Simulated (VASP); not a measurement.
# Mn (Pm-3n) in VASP: further runs, part 2 of 2

VASP 6.6.1.

### Step 3. Relaxation of cell and atoms, PBE

This run uses another cell than the first one, of 11.75 Å³/atom.

INCAR reads:

```
SYSTEM = Mn
PREC = Accurate
ENCUT = 600
EDIFF = 1E-6
ISMEAR = -1
SIGMA = 0.1
LREAL = .False.
LASPH = .True.
NELM = 80
ALGO = Normal
ISIF = 3
LWAVE = .False.
LCHARG = .False.
GGA = PE
IBRION = 2
NSW = 80
EDIFFG = -0.01
```

KPOINTS reads:

```
regular mesh
0
Gamma
  6 6 6
  0 0 0
```

POSCAR reads:

```
Mn
1.0
    4.5467736727      0.0000000000      0.0000000000
    0.0000000000      4.5467736727      0.0000000000
    0.0000000000      0.0000000000      4.5467736727
Mn
8
Direct
    0.0000000000      0.0000000000      0.0000000000
    0.5000000000      0.5000000000      0.5000000000
    0.2500000000      0.0000000000      0.5000000000
    0.7500000000      0.0000000000      0.5000000000
    0.5000000000      0.2500000000      0.0000000000
    0.5000000000      0.7500000000      0.0000000000
    0.0000000000      0.5000000000      0.2500000000
    0.0000000000      0.5000000000      0.7500000000
```

Potentials or basis: VASP PAW PBE potentials, release 64 (Mn_pv).

Run with:

```
cat potpaw_PBE.64/Mn_pv/POTCAR > POTCAR
mpirun -np 1 vasp_std > vasp.out
```

OUTCAR:

```text
SYSTEM = Mn
   PREC = Accurate
   ENCUT = 600
   EDIFF = 1E-6
   ISMEAR = -1
   LREAL = .False.
   LASPH = .True.
   NELM = 80
   ISIF = 3
   GGA = PE
   IBRION = 2
   NSW = 80
   EDIFFG = -0.01

 ion  position               nearest neighbor table
   1  0.000  0.000  0.000-   3 2.54   4 2.54   5 2.54   6 2.54   7 2.54   8 2.54   3 2.54   4 2.54
                             7 2.54   8 2.54   5 2.54   6 2.54
   2  0.500  0.500  0.500-   3 2.54   4 2.54   5 2.54   6 2.54   7 2.54   8 2.54   5 2.54   6 2.54
                             3 2.54   4 2.54   7 2.54   8 2.54
   3  0.250  0.000  0.500-   4 2.27   4 2.27   1 2.54   1 2.54   2 2.54   2 2.54   5 2.78   6 2.78
                             6 2.78   5 2.78   8 2.78   7 2.78   8 2.78   7 2.78
   4  0.750  0.000  0.500-   3 2.27   3 2.27   1 2.54   1 2.54   2 2.54   2 2.54   5 2.78   6 2.78
                             6 2.78   5 2.78   8 2.78   7 2.78   8 2.78   7 2.78
   5  0.500  0.250  0.000-   6 2.27   6 2.27   1 2.54   2 2.54   2 2.54   1 2.54   3 2.78   4 2.78
                             3 2.78   4 2.78   8 2.78   7 2.78   7 2.78   8 2.78
   6  0.500  0.750  0.000-   5 2.27   5 2.27   1 2.54   2 2.54   2 2.54   1 2.54   3 2.78   4 2.78
                             3 2.78   4 2.78   8 2.78   7 2.78   7 2.78   8 2.78
   7  0.000  0.500  0.250-   8 2.27   8 2.27   1 2.54   2 2.54   1 2.54   2 2.54   3 2.78   4 2.78
                             5 2.78   3 2.78   4 2.78   6 2.78   5 2.78   6 2.78
   8  0.000  0.500  0.750-   7 2.27   7 2.27   1 2.54   2 2.54   1 2.54   2 2.54   3 2.78   4 2.78
                             5 2.78   3 2.78   4 2.78   6 2.78   5 2.78   6 2.78

  LATTYP: Found a simple cubic cell.
 ALAT       =     4.5467736727

  Lattice vectors:

 A1 = (   4.5467736727,   0.0000000000,   0.0000000000)
 A2 = (   0.0000000000,   4.5467736727,   0.0000000000)
 A3 = (   0.0000000000,   0.0000000000,   4.5467736727)

Analysis of symmetry for initial positions (statically):
=====================================================================
 Subroutine PRICEL returns:
 Original cell was already a primitive cell.

 Routine SETGRP: Setting up the symmetry group for a
 simple cubic supercell.

 Subroutine GETGRP returns: Found 48 space group operations
 (whereof 24 operations were pure point group operations)
 out of a pool of 48 trial point group operations.

The static configuration has the point symmetry T_h .
 The point group associated with its full space group is O_h .

Analysis of symmetry for dynamics (positions and initial velocities):
=====================================================================
 Subroutine PRICEL returns:
 Original cell was already a primitive cell.

 Routine SETGRP: Setting up the symmetry group for a
 simple cubic supercell.

 Subroutine GETGRP returns: Found 48 space group operations
 (whereof 24 operations were pure point group operations)
 out of a pool of 48 trial point group operations.

The dynamic configuration has the point symmetry T_h .
 The point group associated with its full space group is O_h .

 Subroutine INISYM returns: Found 48 space group operations
 (whereof 24 operations are pure point group operations),
 and found     1 'primitive' translations

----------------------------------------------------------------------------------------

                                     Primitive cell

  volume of cell :      93.9961

  direct lattice vectors                    reciprocal lattice vectors
     4.546773673  0.000000000  0.000000000     0.219936173  0.000000000  0.000000000
     0.000000000  4.546773673  0.000000000     0.000000000  0.219936173  0.000000000
     0.000000000  0.000000000  4.546773673     0.000000000  0.000000000  0.219936173

  length of vectors
     4.546773673  4.546773673  4.546773673     0.219936173  0.219936173  0.219936173

  position of ions in fractional coordinates (direct lattice)
     0.000000000  0.000000000  0.000000000
[... 32 lines left out ...]
     0.000000000  0.000000000  0.036656029     0.000000000  0.000000000  0.166666667

  Length of vectors
     0.036656029  0.036656029  0.036656029

  Shift w.r.t. Gamma in fractional coordinates (k-lattice)
     0.000000000  0.000000000  0.000000000

 Subroutine IBZKPT returns following result:
 ===========================================

 Found     20 irreducible k-points:

 Following reciprocal coordinates:
            Coordinates               Weight
  0.000000  0.000000  0.000000      1.000000
  0.166667  0.000000  0.000000      6.000000
  0.333333  0.000000  0.000000      6.000000
  0.500000  0.000000  0.000000      3.000000
  0.166667  0.166667  0.000000     12.000000
  0.333333  0.166667  0.000000     24.000000
[... 12 lines left out ...]
  0.500000  0.500000  0.333333      6.000000
  0.500000  0.500000  0.500000      1.000000
   k-points           NKPTS =     20   k-points in BZ     NKDIM =     20   number of bands    NBANDS=     62
   number of dos      NEDOS =    301   number of ions     NIONS =      8
   total plane-waves  NPLWV =  46656
   dimension x,y,z NGX =    36 NGY =   36 NGZ =   36
   dimension x,y,z NGXF=    72 NGYF=   72 NGZF=   72
   ions per type =               8
   NGX,Y,Z   is equivalent  to a cutoff of  13.16, 13.16, 13.16 a.u.
   NGXF,Y,Z  is equivalent  to a cutoff of  26.33, 26.33, 26.33 a.u.
 SYSTEM =  Mn
   PREC   = accura    normal or accurate (medium, high low for compatibility)
   ISTART =      0    job   : 0-new  1-cont  2-samecut
   ICHARG =      2    charge: 1-file 2-atom 10-const
   ISPIN  =      1    spin polarized calculation?
   LNONCOLLINEAR =      F non collinear calculations
   LSORBIT =      F    spin-orbit coupling
   LASPH  =      T    aspherical Exc in radial PAW
   ENCUT  =  600.0 eV  44.10 Ry    6.64 a.u.   9.08  9.08  9.08*2*pi/ulx,y,z
   NELM   =     80;   NELMIN=  2; NELMDL= -5     # of ELM steps
   EDIFF  = 0.1E-05   stopping-criterion for ELM
   LREAL  =      F    real-space projection
   EDIFFG = -.1E-01   stopping-criterion for IOM
   NSW    =     80    number of steps for IOM
   IBRION =      2    ionic relax: 0-MD 1-quasi-New 2-CG
   NFREE  =      1    steps in history (QN), initial steepest desc. (CG)
   ISIF   =      3    stress and relaxation
   ISYM   =      2    0-nonsym 1-usesym 2-fastsym
   POTIM  = 0.5000    time-step for ionic-motion
   TEBEG  =    0.0;   TEEND  =   0.0 temperature during run
   PSTRESS=    0.0 pullay stress
   NELECT =     104.0000    total number of electrons
   NUPDOWN=      -1.0000    fix difference up-down
   EMIN   =  10.00;   EMAX   =-10.00  energy-range for DOS
   EFERMI =   0.00;   METHOD = LEGACY
   ISMEAR =    -1;   SIGMA  =   0.10  broadening in eV -4-tet -1-fermi 0-gaus
   EFERMI_NEDOS =   21; number of points for ismear=-14 and -15
   IALGO  =     38    algorithm
   IMIX   =      4    mixing-type and parameters
     AMIX     =   0.40;   BMIX     =  1.00
     AMIX_MAG =   1.60;   BMIX_MAG =  1.00
  volume/ion in A,a.u.               =      11.75        79.29
  Fermi-wavevector in a.u.,A,eV,Ry     =   1.693230  3.199741 39.008279  2.867028
  Thomas-Fermi vector in A             =   2.774673
   LORBIT       =      0    0 simple, 1 ext, 2 COOP (PROOUT), +10 PAW based schemes
   GGA     = PE    functional components
   LHFCALC =     F    Hartree Fock is set to
   AEXX    =    0.0000 exact exchange contribution
   IVDW    =     0    specifies the selected vdW correction
   LEPSILON=     F    determine dielectric tensor
   LRPA    =     F    only Hartree local field effects (RPA)
 conjugate gradient relaxation of ions
 non-spin polarized calculation
  energy-cutoff  :      600.00
  volume of cell :       94.00
 maximum number of plane-waves:      3178
   NGX = 19   NGY = 19   NGZ = 19

--------------------------------------- Ionic step        1  -------------------------------------------

 number of electron     104.0000202 magnetization

 Free energy of the ion-electron system (eV)
  ---------------------------------------------------
  ext. energy  EPLUGINS =         0.00000000
  ---------------------------------------------------
  free energy    TOTEN  =       -71.31568119 eV

  energy without entropy =      -70.82455778  energy(sigma->0) =      -71.07011949

 E-fermi :   9.4581     XC(G=0): -13.4805

 val. band max:        9.4496071026   @ k =   0.1667   0.1667   0.0000
 cond. band min:       9.4690149265   @ k =   0.5000   0.1667   0.0000
 fundamental gap:      0.0194078239
 Fermi energy:         9.4581309536

 k-point     1 :       0.0000    0.0000    0.0000
  band No.  band energies     occupation
      1     -39.1981      2.00000
      2     -39.1981      2.00000
      3     -39.1315      2.00000
      4     -38.9335      2.00000
      5     -38.9335      2.00000
      6     -38.9335      2.00000
[... 1540 lines left out ...]
--------------------------------------- Ionic step        7  -------------------------------------------

 number of electron     103.9999933 magnetization

 Free energy of the ion-electron system (eV)
  ---------------------------------------------------
  ext. energy  EPLUGINS =         0.00000000
  ---------------------------------------------------
  free energy    TOTEN  =       -71.81502751 eV

  energy without entropy =      -71.38631932  energy(sigma->0) =      -71.60067341

 E-fermi :  10.6354     XC(G=0): -13.9845

 val. band max:       10.6238245325   @ k =   0.1667   0.1667   0.0000
 cond. band min:      10.6451798160   @ k =   0.5000   0.1667   0.0000
 fundamental gap:      0.0213552835
 Fermi energy:        10.6353979590

 k-point     1 :       0.0000    0.0000    0.0000
  band No.  band energies     occupation
      1     -38.2185      2.00000
      2     -38.2185      2.00000
      3     -38.1278      2.00000
      4     -37.8878      2.00000
      5     -37.8878      2.00000
      6     -37.8878      2.00000
[... 1324 lines left out ...]
  FREE ENERGIE OF THE ION-ELECTRON SYSTEM (eV)
  ---------------------------------------------------
  free  energy   TOTEN  =       -71.8150275065 eV

  energy  without entropy=      -71.3863193163  energy(sigma->0) =      -71.60067341

 reached required accuracy - stopping structural energy minimisation
```

Wall time 24 min (1 thread of AMD EPYC 7R13, shared host); peak memory 0.24 GiB.

Results:

```
Free energy                           : -71.8150 eV
Relaxed volume                        : 10.80 Å³/atom
Relaxed cell                          : a = 4.420 Å, b = 4.420 Å, c = 4.420 Å, α = 90.00°, β = 90.00°, γ = 90.00°
Space group after relaxing (to 0.1 Å) : Pm-3n (No. 223)
Energy gained by relaxing             : 62.4 meV/atom
Ionic steps                           : 7
Pressure after relaxing               : 0.0 GPa
Band gap on the k mesh                : zero (bands 52 and 53 overlap by 0.28 eV)
```

The path:
```tsv
step	energy change (eV)	largest force (eV/Å)	pressure (GPa)	volume (Å³)
1	0.0000	0.0000	-19.34	94.00
2	0.8670	0.0000	47.47	75.99
3	-0.4987	0.0000	-0.82	86.62
4	-0.4993	0.0000	-0.16	86.41
5	-0.4992	0.0000	0.32	86.26
6	-0.4992	0.0000	-0.41	86.50
7	-0.4993	0.0000	0.00	86.36
```

Final structure:
```yaml
crystal:
  lattice:
    - [4.42018, 0.00000, 0.00000]
    - [0.00000, 4.42018, 0.00000]
    - [0.00000, 0.00000, 4.42018]
  atoms:
    - { symbol: Mn, position: [0.00000, 0.00000, 0.00000] }
    - { symbol: Mn, position: [0.50000, 0.50000, 0.50000] }
    - { symbol: Mn, position: [0.25000, 0.00000, 0.50000] }
    - { symbol: Mn, position: [0.75000, 0.00000, 0.50000] }
    - { symbol: Mn, position: [0.50000, 0.25000, 0.00000] }
    - { symbol: Mn, position: [0.50000, 0.75000, 0.00000] }
    - { symbol: Mn, position: [0.00000, 0.50000, 0.25000] }
    - { symbol: Mn, position: [0.00000, 0.50000, 0.75000] }
```

Caveat: the run has no spin polarisation. Spin polarisation is off, so any magnetic state and its effect on volume and gap are missing.

The gap in the log of VASP goes by the Fermi energy; the results here count the filled bands.